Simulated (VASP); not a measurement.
# ZrS2 in VASP: single point with PBE+D3(BJ)

Aim: the single point of ZrS2 with PBE+D3(BJ).

Program: VASP 6.6.1. These are calculated values, not measurements. Logs are shortened: lines on timing, memory, paths and dates and some standing lists are left out, and cuts for length are marked.

## (1) The cell of the first run

The cell holds a slab with vacuum, 3 atoms: a = 3.649 Å, b = 3.649 Å, c = 32.000 Å, α = 90.00°, β = 90.00°, γ = 120.00°.

## (2) Single point, PBE+D3(BJ)

POSCAR reads:

```
ZrS2
1.0
    3.6489754152      0.0000000000      0.0000000000
   -1.8244877076      3.1601054074      0.0000000000
    0.0000000000      0.0000000000     32.0000000000
Zr S
1 2
Direct
    0.0000000000      0.0000000000      0.5000000000
    0.3333333333      0.6666666667      0.5455814630
    0.6666666667      0.3333333333      0.4544185370
```

INCAR.step1 reads:

```
PREC     = Accurate       # precision mode
ENCUT    = 400            # plane-wave cutoff, eV
EDIFF    = 1E-6           # SCF threshold, eV
ISMEAR   = 0              # smearing method
SIGMA    = 0.02           # smearing width, eV
LREAL    = F              # projectors in reciprocal space
LASPH    = T              # aspherical terms in the spheres
NELM     = 120            # most SCF steps
ALGO     = Normal         # electronic algorithm
ISIF     = 2              # what is computed and relaxed
LWAVE    = F              # write WAVECAR
LCHARG   = T              # write CHGCAR
LMAXMIX  = 4              # l up to which the mixer works
LDIPOL   = T            
IDIPOL   = 3            
DIPOL    = 0.5 0.5 0.500
GGA      = PE             # functional
IVDW     = 12             # dispersion correction
NBANDS   = 19             # bands
GGA_COMPAT= F            
NEDOS    = 2001           # points of the DOS
LORBIT   = 11             # projections on sites
NELMDL   = -8
```

KPOINTS.step1 reads:

```
regular mesh
0
Gamma
  9 9 1
```

INCAR.step2 reads:

```
PREC     = Accurate       # precision mode
ENCUT    = 400            # plane-wave cutoff, eV
EDIFF    = 1E-6           # SCF threshold, eV
ISMEAR   = -5             # smearing method
SIGMA    = 0.02           # smearing width, eV
LREAL    = F              # projectors in reciprocal space
LASPH    = T              # aspherical terms in the spheres
NELM     = 120            # most SCF steps
ALGO     = Normal         # electronic algorithm
ISIF     = 2              # what is computed and relaxed
LWAVE    = F              # write WAVECAR
LCHARG   = F              # write CHGCAR
LMAXMIX  = 4              # l up to which the mixer works
LDIPOL   = T            
IDIPOL   = 3            
DIPOL    = 0.5 0.5 0.500
GGA      = PE             # functional
IVDW     = 12             # dispersion correction
LORBIT   = 10             # projections on sites
NEDOS    = 1001           # points of the DOS
ICHARG   = 11             # starting density
GGA_COMPAT= F            
NELMDL   = -8
```

KPOINTS.step2 reads:

```
regular mesh
0
Gamma
  14 14 1
```

Potentials or basis: VASP PAW PBE potentials, release 64 (Zr_sv, S).

The run is started by

```sh
> cat potpaw_PBE.64/Zr_sv/POTCAR potpaw_PBE.64/S/POTCAR > POTCAR
> cp INCAR.step1 INCAR
> cp KPOINTS.step1 KPOINTS
> mpirun -np 1 vasp_std > vasp.out
> cp INCAR.step2 INCAR
> cp KPOINTS.step2 KPOINTS
> mpirun -np 1 vasp_std > vasp.out
```

OUTCAR:

```text
PREC = Accurate
   ENCUT = 400
   EDIFF = 1E-6
   ISMEAR = -5
   LREAL = F
   LASPH = T
   NELM = 120
   ISIF = 2
   GGA = PE
   IVDW = 12
   LORBIT = 10
   ICHARG = 11
   NELMDL = -8
 IVDW          = 12

 ion  position               nearest neighbor table
   1  0.000  0.000  0.500-   2 2.56   3 2.56   3 2.56   2 2.56   3 2.56   2 2.56
   2  0.333  0.667  0.546-   1 2.56   1 2.56   1 2.56
   3  0.667  0.333  0.454-   1 2.56   1 2.56   1 2.56

  LATTYP: Found a hexagonal cell.
 ALAT       =     3.6489754152
 C/A-ratio  =     8.7695849818

  Lattice vectors:

 A1 = (   3.6489754152,   0.0000000000,   0.0000000000)
 A2 = (  -1.8244877076,   3.1601054074,   0.0000000000)
 A3 = (   0.0000000000,   0.0000000000,  32.0000000000)

Analysis of symmetry for initial positions (statically):
=====================================================================
 Subroutine PRICEL returns:
 Original cell was already a primitive cell.

 Routine SETGRP: Setting up the symmetry group for a
 hexagonal supercell.

 Subroutine GETGRP returns: Found 12 space group operations
 (whereof 12 operations were pure point group operations)
 out of a pool of 24 trial point group operations.

The static configuration has the point symmetry D_3d.

Analysis of symmetry for dynamics (positions and initial velocities):
=====================================================================
 Subroutine PRICEL returns:
 Original cell was already a primitive cell.

 Routine SETGRP: Setting up the symmetry group for a
 hexagonal supercell.

 Subroutine GETGRP returns: Found 12 space group operations
 (whereof 12 operations were pure point group operations)
 out of a pool of 24 trial point group operations.

The dynamic configuration has the point symmetry D_3d.

 Subroutine INISYM returns: Found 12 space group operations
 (whereof 12 operations are pure point group operations),
 and found     1 'primitive' translations

----------------------------------------------------------------------------------------

                                     Primitive cell

  volume of cell :     368.9967

  direct lattice vectors                    reciprocal lattice vectors
     3.648975415  0.000000000  0.000000000     0.274049531  0.158222570  0.000000000
    -1.824487708  3.160105407  0.000000000     0.000000000  0.316445141  0.000000000
     0.000000000  0.000000000 32.000000000     0.000000000  0.000000000  0.031250000

  length of vectors
     3.648975415  3.648975415 32.000000000     0.316445141  0.316445141  0.031250000

  position of ions in fractional coordinates (direct lattice)
     0.000000000  0.000000000  0.500000000
     0.333333333  0.666666667  0.545581463
     0.666666667  0.333333333  0.454418537

  ion indices of the primitive-cell ions
   primitive index   ion index
                 1           1
                 2           2
                 3           3

----------------------------------------------------------------------------------------

 KPOINTS: regular mesh

Automatic generation of k-mesh.
 Grid dimensions read from file:
 generate k-points for:   14   14    1

 Generating k-lattice:

  Cartesian coordinates                     Fractional coordinates (reciprocal lattice)
     0.019574966  0.011301612  0.000000000     0.071428571 -0.000000000  0.000000000
     0.000000000  0.022603224  0.000000000     0.000000000  0.071428571  0.000000000
     0.000000000  0.000000000  0.031250000     0.000000000  0.000000000  1.000000000

  Length of vectors
     0.022603224  0.022603224  0.031250000

  Shift w.r.t. Gamma in fractional coordinates (k-lattice)
     0.000000000  0.000000000  0.000000000

 TETIRR: Found    105 inequivalent tetrahedra from     1176

 Subroutine IBZKPT returns following result:
 ===========================================

 Found     24 irreducible k-points:

 Following reciprocal coordinates:
            Coordinates               Weight
  0.000000  0.000000  0.000000      1.000000
  0.071429  0.000000  0.000000      6.000000
  0.142857  0.000000  0.000000      6.000000
  0.214286  0.000000  0.000000      6.000000
  0.285714 -0.000000  0.000000      6.000000
  0.357143  0.000000  0.000000      6.000000
[... 16 lines left out ...]
  0.285714  0.285714  0.000000      6.000000
  0.357143  0.285714  0.000000      6.000000
   k-points           NKPTS =     24   k-points in BZ     NKDIM =     24   number of bands    NBANDS=     16
   number of dos      NEDOS =   1001   number of ions     NIONS =      3
   total plane-waves  NPLWV = 120960
   dimension x,y,z NGX =    24 NGY =   24 NGZ =  210
   dimension x,y,z NGXF=    48 NGYF=   48 NGZF=  420
   ions per type =               1   2
   NGX,Y,Z   is equivalent  to a cutoff of  10.93, 10.93, 10.91 a.u.
   NGXF,Y,Z  is equivalent  to a cutoff of  21.87, 21.87, 21.82 a.u.
 SYSTEM =  unknown system
   PREC   = accura    normal or accurate (medium, high low for compatibility)
   ISTART =      0    job   : 0-new  1-cont  2-samecut
   ICHARG =     11    charge: 1-file 2-atom 10-const
   ISPIN  =      1    spin polarized calculation?
   LNONCOLLINEAR =      F non collinear calculations
   LSORBIT =      F    spin-orbit coupling
   LASPH  =      T    aspherical Exc in radial PAW
   ENCUT  =  400.0 eV  29.40 Ry    5.42 a.u.   5.95  5.95 52.18*2*pi/ulx,y,z
   NELM   =    120;   NELMIN=  2; NELMDL= -8     # of ELM steps
   EDIFF  = 0.1E-05   stopping-criterion for ELM
   LREAL  =      F    real-space projection
[... 7 lines left out ...]
   TEBEG  =    0.0;   TEEND  =   0.0 temperature during run
   PSTRESS=    0.0 pullay stress
   NELECT =      24.0000    total number of electrons
   NUPDOWN=      -1.0000    fix difference up-down
   EMIN   =  10.00;   EMAX   =-10.00  energy-range for DOS
   EFERMI =   0.00;   METHOD = LEGACY
   ISMEAR =    -5;   SIGMA  =   0.02  broadening in eV -4-tet -1-fermi 0-gaus
   EFERMI_NEDOS =   21; number of points for ismear=-14 and -15
   IALGO  =     38    algorithm
   IMIX   =      4    mixing-type and parameters
     AMIX     =   0.40;   BMIX     =  1.00
     AMIX_MAG =   1.60;   BMIX_MAG =  1.00
  volume/ion in A,a.u.               =     123.00       830.04
  Fermi-wavevector in a.u.,A,eV,Ry     =   0.658372  1.244142  5.897488  0.433453
  Thomas-Fermi vector in A             =   1.730173
   LORBIT       =     10    0 simple, 1 ext, 2 COOP (PROOUT), +10 PAW based schemes
   GGA     = PE    functional components
   LHFCALC =     F    Hartree Fock is set to
   AEXX    =    0.0000 exact exchange contribution
   IVDW    =    12    specifies the selected vdW correction
   LEPSILON=     F    determine dielectric tensor
   LRPA    =     F    only Hartree local field effects (RPA)
 non-spin polarized calculation
 Fermi weights with tetrahedron method with Bloechl corrections
  energy-cutoff  :      400.00
  volume of cell :      369.00
 maximum number of plane-waves:      6760
 NGX is ok and might be reduce to    24

 number of electron      24.0000009 magnetization

 dipolmoment           0.000000      0.000000      0.000000 electrons x Angstroem

 Free energy of the ion-electron system (eV)
  ---------------------------------------------------
  ext. energy  EPLUGINS =         0.00000000
  ---------------------------------------------------
  free energy    TOTEN  =       -21.42660379 eV

  energy without entropy =      -21.42660379  energy(sigma->0) =      -21.42660379

 E-fermi :  -4.3565     XC(G=0):  -2.0828

 val. band max:       -4.3791641128   @ k =   0.0000   0.0000   0.0000
 cond. band min:      -3.2772668648   @ k =   0.5000   0.0000   0.0000
 fundamental gap:      1.1018972480
 Fermi energy:        -4.3565439226

 k-point     1 :       0.0000    0.0000    0.0000
  band No.  band energies     occupation
      1     -53.2381      2.00000
      2     -31.3055      2.00000
      3     -31.1458      2.00000
      4     -31.1458      2.00000
      5     -16.8148      2.00000
      6     -15.6668      2.00000
[... 8 lines left out ...]
     15      -1.8095      0.00000
     16       0.8687      0.00000

 k-point     2 :       0.0714    0.0000    0.0000
  band No.  band energies     occupation
      1     -53.2371      2.00000
      2     -31.3025      2.00000
      3     -31.1598      2.00000
      4     -31.1488      2.00000
      5     -16.7617      2.00000
      6     -15.6742      2.00000
[... 8 lines left out ...]
     15      -1.7346      0.00000
     16       0.5638      0.00000

 k-point     3 :       0.1429    0.0000    0.0000
  band No.  band energies     occupation
      1     -53.2343      2.00000
      2     -31.2941      2.00000
      3     -31.1986      2.00000
      4     -31.1572      2.00000
      5     -16.6107      2.00000
      6     -15.6944      2.00000
[... 8 lines left out ...]
     15      -1.5252      0.00000
     16       0.1862      0.00000

 k-point     4 :       0.2143    0.0000    0.0000
  band No.  band energies     occupation
      1     -53.2302      2.00000
      2     -31.2826      2.00000
      3     -31.2535      2.00000
      4     -31.1692      2.00000
      5     -16.3891      2.00000
      6     -15.7184      2.00000
[... 8 lines left out ...]
     15      -1.2703      0.00000
     16       0.1049      0.00000
[... 324 lines left out ...]
 k-point    22 :       0.3571    0.2143    0.0000
  band No.  band energies     occupation
      1     -53.2163      2.00000
      2     -31.3798      2.00000
      3     -31.2719      2.00000
      4     -31.2395      2.00000
      5     -15.7835      2.00000
      6     -15.5476      2.00000
[... 8 lines left out ...]
     15      -0.9494      0.00000
     16       0.6165      0.00000

 k-point    23 :       0.2857    0.2857    0.0000
  band No.  band energies     occupation
      1     -53.2160      2.00000
      2     -31.3637      2.00000
      3     -31.2919      2.00000
      4     -31.2388      2.00000
      5     -15.7076      2.00000
      6     -15.6133      2.00000
[... 8 lines left out ...]
     15      -0.9448      0.00000
     16       0.5762      0.00000

 k-point    24 :       0.3571    0.2857    0.0000
  band No.  band energies     occupation
      1     -53.2154      2.00000
      2     -31.3541      2.00000
      3     -31.3115      2.00000
      4     -31.2372      2.00000
      5     -15.6872      2.00000
      6     -15.5958      2.00000
[... 8 lines left out ...]
     15      -1.1199      0.00000
     16       0.7763      0.00000

------------------------ aborting loop because EDIFF is reached ----------------------------------------

 vacuum level on the upper side and lower side of the slab       (xc-potential included)        -0.009        -0.009

 Edisp (eV)   -0.73652

 E8    (eV) :    -0.3343

  FORCE on cell =-STRESS in cart. coord.  units (eV):
  Direction    XX          YY          ZZ          XY          YZ          ZX
  --------------------------------------------------------------------------------------
  -------------------------------------------------------------------------------------
  Total      -0.05731    -0.05731    -0.01300     0.00000     0.00000    -0.00000
  in kB      -0.24885    -0.24885    -0.05644     0.00000     0.00000    -0.00000
  external pressure =       -0.18 kB  Pullay stress =        0.00 kB

 VOLUME and BASIS-vectors are now :
 -----------------------------------------------------------------------------
  energy-cutoff  :      400.00
  volume of cell :      369.00
      direct lattice vectors                 reciprocal lattice vectors
     3.648975415  0.000000000  0.000000000     0.274049531  0.158222570  0.000000000
    -1.824487708  3.160105407  0.000000000     0.000000000  0.316445141  0.000000000
     0.000000000  0.000000000 32.000000000     0.000000000  0.000000000  0.031250000

 POSITION                                       TOTAL-FORCE (eV/Angst)
 -----------------------------------------------------------------------------------
      0.00000      0.00000     16.00000         0.000000      0.000000      0.000000
     -0.00000      2.10674     17.45861        -0.000000      0.000000      0.007279
      1.82449      1.05337     14.54139         0.000000      0.000000     -0.007279
 -----------------------------------------------------------------------------------
    total drift:                               -0.000000      0.000000      0.000000

  FREE ENERGIE OF THE ION-ELECTRON SYSTEM (eV)
  ---------------------------------------------------
  free  energy   TOTEN  =       -22.1631275987 eV

  energy  without entropy=      -22.1631275987  energy(sigma->0) =      -22.16312760

 vacuum level on the upper side and lower side of the slab         2.005         2.005

 total charge

# of ion       s       p       d       tot
------------------------------------------
    1        2.173   6.025   1.441   9.639
    2        1.345   2.415   0.000   3.759
    3        1.345   2.415   0.000   3.759
--------------------------------------------------
tot          4.863  10.854   1.441  17.157
```

Wall time 1.8 min (1 thread of AMD EPYC 9R45 (Zen 5), shared host); peak memory 0.33 GiB.

Results:

```yaml
Valence_electrons_inside_the_program's_atomic_spheres: Zr 9.64; S 3.76
Dispersion_energy_per_atom: -0.246 eV
```

Levels at points of the mesh, in eV from the valence-band top:
```
           k point  band 9  band 10  band 11  band 12  band 13  band 14  band 15  band 16
(0.00, 0.00, 0.00)   -2.61    -0.88     0.00     0.00     1.69     1.69     2.57     5.25
(0.50, 0.00, 0.00)   -2.41    -2.29    -1.19    -0.92     1.10     3.44     3.77     5.62
```
